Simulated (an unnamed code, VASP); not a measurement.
## Two plane-wave programs on Ga

The input INCAR:

```
SYSTEM = Ga
ALGO     = Normal         ! electronic algorithm
EDIFF    = 1E-6           ! SCF threshold, eV
EDIFFG   = -0.05          ! ionic threshold
ENCUT    = 600            ! plane-wave cutoff, eV
GGA      = PS             ! functional
IBRION   = 2              ! ionic algorithm
ISIF     = 3              ! what is computed and relaxed
ISMEAR   = 0              ! smearing method
LASPH    = .True.         ! aspherical terms in the spheres
LCHARG   = .False.        ! write CHGCAR
LREAL    = .False.        ! projectors in reciprocal space
LWAVE    = .False.        ! write WAVECAR
NELM     = 80             ! most SCF steps
NSW      = 80             ! ionic steps
PREC     = Accurate       ! precision mode
SIGMA    = 0.1            ! smearing width, eV
```

KPOINTS

```
k-points
0
Gamma
  10 10 10
  0 0 0
```

File POSCAR:

```
Ga
1.0
    0.0000000000      1.6171144522      1.6171144522
    1.6171144522      0.0000000000      1.6171144522
    1.6171144522      1.6171144522      0.0000000000
Ga
1
Direct
    0.0000000000      0.0000000000      0.0000000000
```

Input for the unnamed code:

```yaml
crystal:
  lattice:
    - [0.0, 1.6171144522, 1.6171144522]
    - [1.6171144522, 0.0, 1.6171144522]
    - [1.6171144522, 1.6171144522, 0.0]
  atoms:
    - { symbol: Ga, position: [0.0, 0.0, 0.0] }
basis:
  ecutwfc: 420
kpoints:
  mp_grid: { grid: [10, 10, 10] }
hamiltonian:
  xc: pbesol
scf:
  occupations: { method: gaussian, width: 0.1 }
output:
  forces: true
  stress: true
  eigenvalues: true
relax:
  adjacent_minimum: "off"
  f_tol: 0.05
  max_steps: 60
  cell: { stress_tol: 0.5 }
```

Alike in both runs: task relaxation of cell and atoms; functional PBEsol; k mesh 10 × 10 × 10; occupations gaussian, width 0.1 eV; no spin polarisation.

|  | VASP | unnamed code |
| --- | --- | --- |
| version | VASP 6.6.1 | unnamed code |
| potentials or method | VASP PAW PBE potentials, release 64 (Ga_d), cutoff 600 eV | scalar-relativistic, plane waves, PAW |
| valence electrons in the cell | 13 | 13 |

|  | VASP | unnamed code | unnamed code less VASP |
| --- | --- | --- | --- |
| gap on the k mesh at the Fermi level, each at its own relaxed structure (eV) | none | none | - |
| relaxed volume (Å³/atom) | 17.61 | 17.71 | +0.101 |
| relaxed cell length with the largest relative difference (Å) | 2.920 | 2.926 | +0.0056 |

VASP's potentials were made for PBE, not for PBEsol. A gap of «none» marks a metal or a gap that the smearing closes.

Noted on VASP's run: the volume moved by over 15 %.
